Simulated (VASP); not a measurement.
# InGaP2 (Pm) in VASP: single point with PBEsol

Aim: the single point of InGaP2 with PBEsol.

All numbers are computed with VASP 6.6.1; they aren't measurements. Logs are shortened: lines on timing, memory, paths and dates and some standing lists are left out, and cuts for length are marked.

## Step 1: The cell of the first run

The typed cell holds 4 atoms: a = 3.846 Å, b = 5.438 Å, c = 4.117 Å, α = 90.00°, β = 90.00°, γ = 90.00°.

## Step 2: Single point, PBEsol

INCAR reads:

```
SYSTEM = InGaP2
PREC = Accurate
ENCUT = 400
EDIFF = 1E-6
ISMEAR = -1
SIGMA = 0.05
LREAL = .FALSE.
LASPH = .TRUE.
NELM = 120
ALGO = Normal
ISIF = 2
LWAVE = .FALSE.
LCHARG = .FALSE.
GGA = PS
NBANDS = 26
GGA_COMPAT = .FALSE.
```

KPOINTS reads:

```
Automatic mesh
0
G
  6 4 6
  0 0 0
```

POSCAR reads:

```
InGaP2
1.0
    2.7192440000     -2.7192440000      0.0000000000
    0.0000000000      0.0000000000      5.4384880000
   -2.9111175035     -2.9111175035      0.0000000000
In P Ga
1 2 1
Direct
    0.0000000000      0.0071890000      0.0161060000
    0.0000000000      0.2660310000      0.5161750000
    0.5000000000      0.7213230000      0.0168310000
    0.5000000000      0.5054570000      0.5169320000
```

Potentials or basis: VASP PAW PBE potentials, release 64 (In_d, P, Ga_d).

Started as:

```console
$ cat potpaw_PBE.64/In_d/POTCAR potpaw_PBE.64/P/POTCAR potpaw_PBE.64/Ga_d/POTCAR > POTCAR
$ mpirun -np 1 vasp_std > vasp.out
```

OUTCAR:

```text
SYSTEM = InGaP2
   PREC = Accurate
   ENCUT = 400
   EDIFF = 1E-6
   ISMEAR = -1
   LREAL = .FALSE.
   LASPH = .TRUE.
   NELM = 120
   ISIF = 2
   GGA = PS

 ion  position               nearest neighbor table
   1  0.000  0.007  0.016-   3 2.47   3 2.47   2 2.49   2 2.49
   2  0.000  0.266  0.516-   4 2.32   4 2.32   1 2.49   1 2.49
   3  0.500  0.721  0.017-   4 2.37   4 2.37   1 2.47   1 2.47
   4  0.500  0.505  0.517-   2 2.32   2 2.32   3 2.37   3 2.37

  LATTYP: Found a simple orthorhombic cell.
 ALAT       =     3.8455917442
 B/A-ratio  =     1.0705613411
 C/A-ratio  =     1.4142135624

  Lattice vectors:

 A1 = (  -2.7192440000,   2.7192440000,   0.0000000000)
 A2 = (  -2.9111175035,  -2.9111175035,   0.0000000000)
 A3 = (   0.0000000000,   0.0000000000,   5.4384880000)

Analysis of symmetry for initial positions (statically):
=====================================================================
 Subroutine PRICEL returns:
 Original cell was already a primitive cell.

 Routine SETGRP: Setting up the symmetry group for a
 simple orthorhombic supercell.

 Subroutine GETGRP returns: Found  2 space group operations
 (whereof  2 operations were pure point group operations)
 out of a pool of  8 trial point group operations.

The static configuration has the point symmetry C_1h.

Analysis of symmetry for dynamics (positions and initial velocities):
=====================================================================
 Subroutine PRICEL returns:
 Original cell was already a primitive cell.

 Routine SETGRP: Setting up the symmetry group for a
 simple orthorhombic supercell.

 Subroutine GETGRP returns: Found  2 space group operations
 (whereof  2 operations were pure point group operations)
 out of a pool of  8 trial point group operations.

The dynamic configuration has the point symmetry C_1h.

 Subroutine INISYM returns: Found  2 space group operations
 (whereof  2 operations are pure point group operations),
 and found     1 'primitive' translations

----------------------------------------------------------------------------------------

                                     Primitive cell

  volume of cell :      86.1026

  direct lattice vectors                    reciprocal lattice vectors
     2.719244000 -2.719244000  0.000000000     0.183874636 -0.183874636  0.000000000
     0.000000000  0.000000000  5.438488000     0.000000000  0.000000000  0.183874636
    -2.911117503 -2.911117503  0.000000000    -0.171755348 -0.171755348  0.000000000

  length of vectors
     3.845591744  5.438488000  4.116941855     0.260038004  0.183874636  0.242898743

  position of ions in fractional coordinates (direct lattice)
     0.000000000  0.007189000  0.016106000
     0.000000000  0.266031000  0.516175000
     0.500000000  0.721323000  0.016831000
     0.500000000  0.505457000  0.516932000

  ion indices of the primitive-cell ions
   primitive index   ion index
                 1           1
                 2           2
                 3           3
                 4           4

----------------------------------------------------------------------------------------

 KPOINTS: Automatic mesh

Automatic generation of k-mesh.
 Grid dimensions read from file:
 generate k-points for:    6    4    6

 Generating k-lattice:

  Cartesian coordinates                     Fractional coordinates (reciprocal lattice)
     0.030645773 -0.030645773  0.000000000     0.166666667  0.000000000  0.000000000
     0.000000000  0.000000000  0.045968659     0.000000000  0.250000000  0.000000000
    -0.028625891 -0.028625891  0.000000000     0.000000000  0.000000000  0.166666667

  Length of vectors
     0.043339667  0.045968659  0.040483124

  Shift w.r.t. Gamma in fractional coordinates (k-lattice)
     0.000000000  0.000000000  0.000000000

 Subroutine IBZKPT returns following result:
 ===========================================

 Found     56 irreducible k-points:

 Following reciprocal coordinates:
            Coordinates               Weight
  0.000000  0.000000  0.000000      1.000000
  0.166667  0.000000  0.000000      2.000000
  0.333333  0.000000  0.000000      2.000000
  0.500000  0.000000  0.000000      1.000000
  0.000000  0.250000  0.000000      2.000000
  0.166667  0.250000  0.000000      4.000000
[... 16 lines left out ...]
  0.500000  0.250000  0.166667      2.000000
  0.500000 -0.250000  0.166667      2.000000
 [... further k-points ...]
   k-points           NKPTS =     56   k-points in BZ     NKDIM =     56   number of bands    NBANDS=     26
   number of dos      NEDOS =    301   number of ions     NIONS =      4
   total plane-waves  NPLWV =  28224
   dimension x,y,z NGX =    28 NGY =   36 NGZ =   28
   dimension x,y,z NGXF=    56 NGYF=   72 NGZF=   56
   ions per type =               1   2   1
   NGX,Y,Z   is equivalent  to a cutoff of  12.10, 11.00, 11.31 a.u.
   NGXF,Y,Z  is equivalent  to a cutoff of  24.21, 22.01, 22.61 a.u.
 SYSTEM =  InGaP2
   PREC   = accura    normal or accurate (medium, high low for compatibility)
   ISTART =      0    job   : 0-new  1-cont  2-samecut
   ICHARG =      2    charge: 1-file 2-atom 10-const
   ISPIN  =      1    spin polarized calculation?
   LNONCOLLINEAR =      F non collinear calculations
   LSORBIT =      F    spin-orbit coupling
   LASPH  =      T    aspherical Exc in radial PAW
   ENCUT  =  400.0 eV  29.40 Ry    5.42 a.u.   6.27  8.87  6.71*2*pi/ulx,y,z
   NELM   =    120;   NELMIN=  2; NELMDL= -5     # of ELM steps
   EDIFF  = 0.1E-05   stopping-criterion for ELM
   LREAL  =      F    real-space projection
   EDIFFG = 0.1E-04   stopping-criterion for IOM
   NSW    =      0    number of steps for IOM
   IBRION =     -1    ionic relax: 0-MD 1-quasi-New 2-CG
   NFREE  =      0    steps in history (QN), initial steepest desc. (CG)
   ISIF   =      2    stress and relaxation
   ISYM   =      2    0-nonsym 1-usesym 2-fastsym
   POTIM  = 0.5000    time-step for ionic-motion
   TEBEG  =    0.0;   TEEND  =   0.0 temperature during run
   PSTRESS=    0.0 pullay stress
   NELECT =      36.0000    total number of electrons
   NUPDOWN=      -1.0000    fix difference up-down
   EMIN   =  10.00;   EMAX   =-10.00  energy-range for DOS
   EFERMI =   0.00;   METHOD = LEGACY
   ISMEAR =    -1;   SIGMA  =   0.05  broadening in eV -4-tet -1-fermi 0-gaus
   EFERMI_NEDOS =   21; number of points for ismear=-14 and -15
   IALGO  =     38    algorithm
   IMIX   =      4    mixing-type and parameters
     AMIX     =   0.40;   BMIX     =  1.00
     AMIX_MAG =   1.60;   BMIX_MAG =  1.00
  volume/ion in A,a.u.               =      21.53       145.26
  Fermi-wavevector in a.u.,A,eV,Ry     =   1.224157  2.313320 20.389137  1.498559
  Thomas-Fermi vector in A             =   2.359241
   LORBIT       =      0    0 simple, 1 ext, 2 COOP (PROOUT), +10 PAW based schemes
   GGA     = PS    functional components
   LHFCALC =     F    Hartree Fock is set to
   AEXX    =    0.0000 exact exchange contribution
   IVDW    =     0    specifies the selected vdW correction
   LEPSILON=     F    determine dielectric tensor
   LRPA    =     F    only Hartree local field effects (RPA)
 non-spin polarized calculation
  energy-cutoff  :      400.00
  volume of cell :       86.10
 maximum number of plane-waves:      1584
 NGX is ok and might be reduce to    28
   NGX = 13   NGY = 17   NGZ = 13

 number of electron      35.9999992 magnetization

 Free energy of the ion-electron system (eV)
  ---------------------------------------------------
  ext. energy  EPLUGINS =         0.00000000
  ---------------------------------------------------
  free energy    TOTEN  =       -18.83401587 eV

  energy without entropy =      -18.83397618  energy(sigma->0) =      -18.83399602

 E-fermi :   5.9992     XC(G=0):  -9.9776

 val. band max:        5.7185132122   @ k =   0.0000   0.0000   0.0000
 cond. band min:       6.2806982453   @ k =   0.5000   0.5000   0.0000
 fundamental gap:      0.5621850331
 Fermi energy:         5.9992401270

 k-point     1 :       0.0000    0.0000    0.0000
  band No.  band energies     occupation
      1      -9.3229      2.00000
      2      -9.2304      2.00000
      3      -9.2172      2.00000
      4      -9.1819      2.00000
      5      -9.1179      2.00000
      6      -8.9082      2.00000
[... 18 lines left out ...]
     25      14.0355      0.00000
     26      14.7731      0.00000

 k-point     2 :       0.1667    0.0000    0.0000
  band No.  band energies     occupation
      1      -9.3160      2.00000
      2      -9.2433      2.00000
      3      -9.2153      2.00000
      4      -9.1748      2.00000
      5      -9.1218      2.00000
      6      -8.8914      2.00000
[... 18 lines left out ...]
     25      13.3866      0.00000
     26      14.0607      0.00000

 k-point     3 :       0.3333    0.0000    0.0000
  band No.  band energies     occupation
      1      -9.3089      2.00000
      2      -9.2622      2.00000
      3      -9.2112      2.00000
      4      -9.1608      2.00000
      5      -9.1295      2.00000
      6      -8.8807      2.00000
[... 18 lines left out ...]
     25      12.3110      0.00000
     26      12.9012      0.00000

 k-point     4 :       0.5000    0.0000    0.0000
  band No.  band energies     occupation
      1      -9.3107      2.00000
      2      -9.2669      2.00000
      3      -9.2093      2.00000
      4      -9.1537      2.00000
      5      -9.1334      2.00000
      6      -8.8930      2.00000
[... 18 lines left out ...]
     25      11.4065      0.00000
     26      11.7291      0.00000
[... 496 lines left out ...]
      1      -9.3091      2.00000
      2      -9.2635      2.00000
      3      -9.2120      2.00000
      4      -9.1595      2.00000
      5      -9.1339      2.00000
      6      -8.8818      2.00000
[... 18 lines left out ...]
     25      11.9048      0.00000
     26      13.2640      0.00000

 k-point    23 :       0.5000    0.2500    0.1667
  band No.  band energies     occupation
      1      -9.3158      2.00000
      2      -9.2676      2.00000
      3      -9.2096      2.00000
      4      -9.1529      2.00000
      5      -9.1384      2.00000
      6      -8.8914      2.00000
[... 18 lines left out ...]
     25      11.8212      0.00000
     26      12.1609      0.00000

 k-point    24 :       0.5000   -0.2500    0.1667
  band No.  band energies     occupation
      1      -9.3158      2.00000
      2      -9.2676      2.00000
      3      -9.2096      2.00000
      4      -9.1529      2.00000
      5      -9.1384      2.00000
      6      -8.8914      2.00000
[... 18 lines left out ...]
     25      11.8265      0.00000
     26      12.1560      0.00000

 [... further k-points ...]

------------------------ aborting loop because EDIFF is reached ----------------------------------------

  FORCE on cell =-STRESS in cart. coord.  units (eV):
  Direction    XX          YY          ZZ          XY          YZ          ZX
  --------------------------------------------------------------------------------------
  -------------------------------------------------------------------------------------
  Total        1.8225548      1.8225548      2.7831774     -1.8928742      0.0021606      0.0021605
  in kB       33.9136928     33.9136928     51.7887455    -35.2221809      0.0402031      0.0402028
  external PRESSURE =      39.8720437 kB  Pullay stress =       0.0000000 kB

 VOLUME and BASIS-vectors are now :
 -----------------------------------------------------------------------------
  energy-cutoff  :      400.00
  volume of cell :       86.10
      direct lattice vectors                 reciprocal lattice vectors
     2.719244000 -2.719244000  0.000000000     0.183874636 -0.183874636  0.000000000
     0.000000000  0.000000000  5.438488000     0.000000000  0.000000000  0.183874636
    -2.911117503 -2.911117503  0.000000000    -0.171755348 -0.171755348  0.000000000

 POSITION                                       TOTAL-FORCE (eV/Angst)
 -----------------------------------------------------------------------------------
     -0.04689     -0.04689      0.03910        -0.001072     -0.001072     -0.000813
     -1.50265     -1.50265      1.44681        -0.001479     -0.001479      0.009514
      1.31062     -1.40862      3.92291         0.000230      0.000230     -0.001927
     -0.14523     -2.86447      2.74892         0.002321      0.002321     -0.006774
 -----------------------------------------------------------------------------------
    total drift:                                0.000218      0.000218      0.001231

  FREE ENERGIE OF THE ION-ELECTRON SYSTEM (eV)
  ---------------------------------------------------
  free  energy   TOTEN  =       -18.8340158658 eV

  energy  without entropy=      -18.8339761803  energy(sigma->0) =      -18.83399602
```

Run time: 93 s. Hardware: 1 thread of Intel Xeon 8481C, shared host; peak memory 0.23 GiB.

Results:

* Free energy: -18.8340 eV
* Pressure: 4.0 GPa
* Largest force: 0.010 eV/Å
* Band gap on the k mesh: 0.56 eV (least direct gap 0.67 eV)

Forces on the atoms (eV/Å):
```
In  -0.001 -0.001 -0.001
P   -0.001 -0.001  0.010
P    0.000  0.000 -0.002
Ga   0.002  0.002 -0.007
```

Caveat: the cell stands under pressure; semilocal functionals underestimate gaps, and a narrow one can read as zero; the PAW data sets were made with another functional, which shifts forces and pressure a little; spin-orbit coupling is left out, which moves the levels of the heavy elements.
